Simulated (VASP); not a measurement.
# Na (R-3m) in VASP: a series of runs

The runs below take Na through single point, with PBE.

Everything below comes from runs of VASP 6.6.1. Logs are shortened: lines on timing, memory, paths and dates and some standing lists are left out, and cuts for length are marked.

### Step 1. The cell of the first run

The structure is trigonal, space group R-3m (No. 166). Conventional cell: a = 6.019 Å, b = 6.019 Å, c = 3.631 Å, α = 90.00°, β = 90.00°, γ = 120.00°. Na (site symmetry -3m) has 14 Na at 3.63 to 4.24 Å within 4.8 Å.

### Step 2. Single point, PBE (equal xy, yz and zx shear strains of -1 %)

Contents of INCAR:

```
SYSTEM = Na
PREC     = Accurate       ! precision mode
ENCUT    = 520            ! plane-wave cutoff, eV
EDIFF    = 1E-6           ! SCF threshold, eV
ISMEAR   = -1             ! smearing method
SIGMA    = 0.05           ! smearing width, eV
LREAL    = .FALSE.        ! projectors in reciprocal space
LASPH    = .TRUE.         ! aspherical terms in the spheres
NELM     = 100            ! most SCF steps
ALGO     = Normal         ! electronic algorithm
ISIF     = 2              ! what is computed and relaxed
LWAVE    = .FALSE.        ! write WAVECAR
LCHARG   = .TRUE.         ! write CHGCAR
GGA      = PE             ! functional
LELF     = .TRUE.         ! ELF
LVHAR    = .TRUE.       
NBANDS   = 10             ! bands
```

Contents of KPOINTS:

```
regular mesh
0
G
  12 12 12
  0 0 0
```

Contents of POSCAR:

```
Na
1.0
   -2.1386750000      2.1175000000      2.1175000000
    2.1175000000     -2.1386750000      2.1175000000
    2.1175000000      2.1175000000     -2.1386750000
Na
1
Direct
    0.0000000000      0.0000000000      0.0000000000
```

Potentials or basis: VASP PAW PBE potentials, release 64 (Na_pv).

Command:

```sh
$ cat potpaw_PBE.64/Na_pv/POTCAR > POTCAR
$ mpirun -np 1 vasp_std > vasp.out
```

OUTCAR:

```text
SYSTEM = Na
   PREC = Accurate
   ENCUT = 520
   EDIFF = 1E-6
   ISMEAR = -1
   LREAL = .FALSE.
   LASPH = .TRUE.
   NELM = 100
   ISIF = 2
   GGA = PE

 ion  position               nearest neighbor table
   1  0.000  0.000  0.000-

  LATTYP: Found a trigonal (rhomboedric) cell.
 ALAT       =     3.6798835927
 COS(alpha) =    -0.3377371610

  Lattice vectors:

 A1 = (  -2.1386750000,   2.1175000000,   2.1175000000)
 A2 = (   2.1175000000,  -2.1386750000,   2.1175000000)
 A3 = (   2.1175000000,   2.1175000000,  -2.1386750000)

Analysis of symmetry for initial positions (statically):
=====================================================================
 Subroutine PRICEL returns:
 Original cell was already a primitive cell.

 Routine SETGRP: Setting up the symmetry group for a
 trigonal (rhombohedral) supercell.

 Subroutine GETGRP returns: Found 12 space group operations
 (whereof 12 operations were pure point group operations)
 out of a pool of 12 trial point group operations.

The static configuration has the point symmetry D_3d.

Analysis of symmetry for dynamics (positions and initial velocities):
=====================================================================
 Subroutine PRICEL returns:
 Original cell was already a primitive cell.

 Routine SETGRP: Setting up the symmetry group for a
 trigonal (rhombohedral) supercell.

 Subroutine GETGRP returns: Found 12 space group operations
 (whereof 12 operations were pure point group operations)
 out of a pool of 12 trial point group operations.

The dynamic configuration has the point symmetry D_3d.

 Subroutine INISYM returns: Found 12 space group operations
 (whereof 12 operations are pure point group operations),
 and found     1 'primitive' translations

----------------------------------------------------------------------------------------

                                     Primitive cell

  volume of cell :      37.9750

  direct lattice vectors                    reciprocal lattice vectors
    -2.138675000  2.117500000  2.117500000     0.002373260  0.237326005  0.237326005
     2.117500000 -2.138675000  2.117500000     0.237326005  0.002373260  0.237326005
     2.117500000  2.117500000 -2.138675000     0.237326005  0.237326005  0.002373260

  length of vectors
     3.679883593  3.679883593  3.679883593     0.335638046  0.335638046  0.335638046

  position of ions in fractional coordinates (direct lattice)
     0.000000000  0.000000000  0.000000000

  ion indices of the primitive-cell ions
   primitive index   ion index
                 1           1

----------------------------------------------------------------------------------------

 KPOINTS: regular mesh

Automatic generation of k-mesh.
 Grid dimensions read from file:
 generate k-points for:   12   12   12

 Generating k-lattice:

  Cartesian coordinates                     Fractional coordinates (reciprocal lattice)
     0.000197772  0.019777167  0.019777167     0.083333333  0.000000000  0.000000000
     0.019777167  0.000197772  0.019777167     0.000000000  0.083333333  0.000000000
     0.019777167  0.019777167  0.000197772     0.000000000  0.000000000  0.083333333

  Length of vectors
     0.027969837  0.027969837  0.027969837

  Shift w.r.t. Gamma in fractional coordinates (k-lattice)
     0.000000000  0.000000000  0.000000000

 Subroutine IBZKPT returns following result:
 ===========================================

 Found    189 irreducible k-points:

 Following reciprocal coordinates:
            Coordinates               Weight
  0.000000  0.000000  0.000000      1.000000
  0.083333  0.000000  0.000000      6.000000
  0.166667  0.000000  0.000000      6.000000
  0.250000  0.000000  0.000000      6.000000
  0.333333  0.000000  0.000000      6.000000
  0.416667  0.000000  0.000000      6.000000
[... 16 lines left out ...]
  0.500000  0.166667 -0.000000     12.000000
 -0.416667  0.166667 -0.000000     12.000000
 [... further k-points ...]
   k-points           NKPTS =    189   k-points in BZ     NKDIM =    189   number of bands    NBANDS=     10
   number of dos      NEDOS =    301   number of ions     NIONS =      1
   total plane-waves  NPLWV =  21952
   dimension x,y,z NGX =    28 NGY =   28 NGZ =   28
   dimension x,y,z NGXF=    56 NGYF=   56 NGZF=   56
   ions per type =               1
   NGX,Y,Z   is equivalent  to a cutoff of  12.65, 12.65, 12.65 a.u.
   NGXF,Y,Z  is equivalent  to a cutoff of  25.30, 25.30, 25.30 a.u.
 SYSTEM =  Na
   PREC   = accura    normal or accurate (medium, high low for compatibility)
   ISTART =      0    job   : 0-new  1-cont  2-samecut
   ICHARG =      2    charge: 1-file 2-atom 10-const
   ISPIN  =      1    spin polarized calculation?
   LNONCOLLINEAR =      F non collinear calculations
   LSORBIT =      F    spin-orbit coupling
   LASPH  =      T    aspherical Exc in radial PAW
   ENCUT  =  520.0 eV  38.22 Ry    6.18 a.u.   6.84  6.84  6.84*2*pi/ulx,y,z
   NELM   =    100;   NELMIN=  2; NELMDL= -5     # of ELM steps
   EDIFF  = 0.1E-05   stopping-criterion for ELM
   LREAL  =      F    real-space projection
   EDIFFG = 0.1E-04   stopping-criterion for IOM
   NSW    =      0    number of steps for IOM
   IBRION =     -1    ionic relax: 0-MD 1-quasi-New 2-CG
   NFREE  =      0    steps in history (QN), initial steepest desc. (CG)
   ISIF   =      2    stress and relaxation
   ISYM   =      2    0-nonsym 1-usesym 2-fastsym
   POTIM  = 0.5000    time-step for ionic-motion
   TEBEG  =    0.0;   TEEND  =   0.0 temperature during run
   PSTRESS=    0.0 pullay stress
   NELECT =       7.0000    total number of electrons
   NUPDOWN=      -1.0000    fix difference up-down
   EMIN   =  10.00;   EMAX   =-10.00  energy-range for DOS
   EFERMI =   0.00;   METHOD = LEGACY
   ISMEAR =    -1;   SIGMA  =   0.05  broadening in eV -4-tet -1-fermi 0-gaus
   EFERMI_NEDOS =   21; number of points for ismear=-14 and -15
   IALGO  =     38    algorithm
   IMIX   =      4    mixing-type and parameters
     AMIX     =   0.40;   BMIX     =  1.00
     AMIX_MAG =   1.60;   BMIX_MAG =  1.00
  volume/ion in A,a.u.               =      37.97       256.27
  Fermi-wavevector in a.u.,A,eV,Ry     =   0.931698  1.760653 11.810680  0.868060
  Thomas-Fermi vector in A             =   2.058218
   LORBIT       =      0    0 simple, 1 ext, 2 COOP (PROOUT), +10 PAW based schemes
   GGA     = PE    functional components
   LHFCALC =     F    Hartree Fock is set to
   AEXX    =    0.0000 exact exchange contribution
   IVDW    =     0    specifies the selected vdW correction
   LEPSILON=     F    determine dielectric tensor
   LRPA    =     F    only Hartree local field effects (RPA)
 non-spin polarized calculation
  energy-cutoff  :      520.00
  volume of cell :       37.97
 maximum number of plane-waves:      1037
   NGX = 13   NGY = 13   NGZ = 13

 number of electron       7.0000011 magnetization

 Free energy of the ion-electron system (eV)
  ---------------------------------------------------
  ext. energy  EPLUGINS =         0.00000000
  ---------------------------------------------------
  free energy    TOTEN  =        -1.31053238 eV

  energy without entropy =       -1.30521482  energy(sigma->0) =       -1.30787360

 E-fermi :   0.2263     XC(G=0):  -6.4399

 val. band max:        0.2160143494   @ k =  -0.2500  -0.3333   0.1667
 cond. band min:       0.2380752069   @ k =   0.3333   0.0833   0.0833
 fundamental gap:      0.0220608575
 Fermi energy:         0.2262992523

 k-point     1 :       0.0000    0.0000    0.0000
  band No.  band energies     occupation
      1     -24.6606      2.00000
      2     -24.6601      2.00000
      3     -24.6601      2.00000
      4      -2.9671      2.00000
      5      11.7869      0.00000
      6      11.8380      0.00000
      7      11.8380      0.00000
      8      12.8520      0.00000
      9      12.8520      0.00000
     10      13.2270      0.00000

 k-point     2 :       0.0833    0.0000    0.0000
  band No.  band energies     occupation
      1     -24.6628      2.00000
      2     -24.6610      2.00000
      3     -24.6601      2.00000
      4      -2.8456      2.00000
      5      10.4597      0.00000
      6      11.1147      0.00000
      7      11.3457      0.00000
      8      11.9649      0.00000
      9      12.1664      0.00000
     10      13.4837      0.00000

 k-point     3 :       0.1667    0.0000    0.0000
  band No.  band energies     occupation
      1     -24.6689      2.00000
      2     -24.6631      2.00000
      3     -24.6601      2.00000
      4      -2.4825      2.00000
      5       8.3072      0.00000
      6      10.1547      0.00000
      7      10.6228      0.00000
      8      11.0269      0.00000
      9      11.7967      0.00000
     10      13.7594      0.00000

 k-point     4 :       0.2500    0.0000    0.0000
  band No.  band energies     occupation
      1     -24.6773      2.00000
      2     -24.6660      2.00000
      3     -24.6600      2.00000
      4      -1.8830      2.00000
      5       6.2762      0.00000
      6       9.3693      0.00000
      7      10.0102      0.00000
      8      10.2906      0.00000
      9      11.2858      0.00000
     10      14.2341      0.00000
[... 222 lines left out ...]
 k-point    22 :       0.4167    0.1667    0.0000
  band No.  band energies     occupation
      1     -24.6912      2.00000
      2     -24.6743      2.00000
      3     -24.6626      2.00000
      4       1.3669      0.00000
      5       1.8408      0.00000
      6       5.5969      0.00000
      7       8.3768      0.00000
      8      10.8963      0.00000
      9      13.4253      0.00000
     10      14.3432      0.00000

 k-point    23 :       0.5000    0.1667   -0.0000
  band No.  band energies     occupation
      1     -24.6890      2.00000
      2     -24.6736      2.00000
      3     -24.6626      2.00000
      4       0.3051      0.34291
      5       3.1052      0.00000
      6       5.6949      0.00000
      7       8.4648      0.00000
      8      11.0170      0.00000
      9      13.2676      0.00000
     10      14.0404      0.00000

 k-point    24 :      -0.4167    0.1667   -0.0000
  band No.  band energies     occupation
      1     -24.6847      2.00000
      2     -24.6707      2.00000
      3     -24.6625      2.00000
      4      -0.7271      2.00000
      5       4.7102      0.00000
      6       6.0487      0.00000
      7       8.7665      0.00000
      8      11.2873      0.00000
      9      12.6647      0.00000
     10      14.1919      0.00000

 [... further k-points ...]

------------------------ aborting loop because EDIFF is reached ----------------------------------------

  FORCE on cell =-STRESS in cart. coord.  units (eV):
  Direction    XX          YY          ZZ          XY          YZ          ZX
  --------------------------------------------------------------------------------------
  -------------------------------------------------------------------------------------
  Total       -0.0512933     -0.0512933     -0.0512933      0.0098532      0.0098532      0.0098532
  in kB       -2.1640825     -2.1640825     -2.1640825      0.4157085      0.4157085      0.4157085
  external PRESSURE =      -2.1640825 kB  Pullay stress =       0.0000000 kB

 VOLUME and BASIS-vectors are now :
 -----------------------------------------------------------------------------
  energy-cutoff  :      520.00
  volume of cell :       37.97
      direct lattice vectors                 reciprocal lattice vectors
    -2.138675000  2.117500000  2.117500000     0.002373260  0.237326005  0.237326005
     2.117500000 -2.138675000  2.117500000     0.237326005  0.002373260  0.237326005
     2.117500000  2.117500000 -2.138675000     0.237326005  0.237326005  0.002373260

 POSITION                                       TOTAL-FORCE (eV/Angst)
 -----------------------------------------------------------------------------------
      0.00000      0.00000      0.00000         0.000000      0.000000     -0.000000
 -----------------------------------------------------------------------------------
    total drift:                               -0.000000     -0.000000     -0.000000

  FREE ENERGIE OF THE ION-ELECTRON SYSTEM (eV)
  ---------------------------------------------------
  free  energy   TOTEN  =        -1.3105323833 eV

  energy  without entropy=       -1.3052148169  energy(sigma->0) =       -1.30787360
```

Run time: 32 s. Hardware: 1 thread of Intel Xeon Platinum 8488C (Sapphire Rapids), shared host; peak memory 0.19 GiB.

What came out:

* Free energy: -1.3105 eV
* Pressure: -0.2 GPa
* Band gap on the k mesh: zero (an odd number of electrons rules out a gap without spin polarisation)

Caveat: the cell differs from its parent crystal (equal xy, yz and zx shear strains of -1 %).

### Step 3. Single point, PBE (equal xy, yz and zx shear strains of +2 %)

Contents of INCAR:

```
SYSTEM = Na
  PREC = Accurate
  ENCUT = 520
  EDIFF = 1E-7
  ISMEAR = -1
  SIGMA = 0.05
  LREAL = .FALSE.
  LASPH = .TRUE.
  NELM = 80
  ALGO = Normal
  ISIF = 2
  LWAVE = .FALSE.
  LCHARG = .FALSE.
  GGA = PE
  NBANDS = 10
```

KPOINTS is that of step 2.

Contents of POSCAR:

```
Na
1.0
   -2.0751500000      2.1175000000      2.1175000000
    2.1175000000     -2.0751500000      2.1175000000
    2.1175000000      2.1175000000     -2.0751500000
Na
1
Direct
    0.0000000000      0.0000000000      0.0000000000
```

Potentials or basis: VASP PAW PBE potentials, release 64 (Na_pv).

Command:

```sh
$ cat potpaw_PBE.64/Na_pv/POTCAR > POTCAR
$ mpirun -np 1 vasp_std > vasp.out
```

It took 36 s on 1 thread of Intel Xeon Platinum 8488C (Sapphire Rapids), shared host; peak memory 0.19 GiB.

The run converged. Its results:

```yaml
Free_energy: -1.3101 eV
Pressure: -0.2 GPa
Band_gap_on_the_k_mesh: zero (an odd number of electrons rules out a gap without spin polarisation)
```

Stress tensor (GPa, compression positive):
```
-0.19 -0.08 -0.08
-0.08 -0.19 -0.08
-0.08 -0.08 -0.19
```

Levels at points of the mesh, in eV from the Fermi level:
```tsv
k point	band 1	band 2	band 3	band 4	band 5	band 6	band 7	band 8
(0.00, 0.00, 0.00)	-24.89	-24.89	-24.89	-3.20	11.48	11.48	11.71	12.69
(0.50, 0.00, 0.00)	-24.92	-24.90	-24.89	0.71	1.14	8.20	9.13	9.23
(0.50, 0.50, 0.00)	-24.92	-24.90	-24.89	0.86	1.31	8.05	8.67	9.35
(0.50, 0.50, 0.50)	-24.92	-24.92	-24.91	4.52	4.52	4.83	4.83	4.89
```

Caveat: the cell differs from its parent crystal (equal xy, yz and zx shear strains of +2 %).

The gap in the log of VASP goes by the Fermi energy; the results here count the filled bands.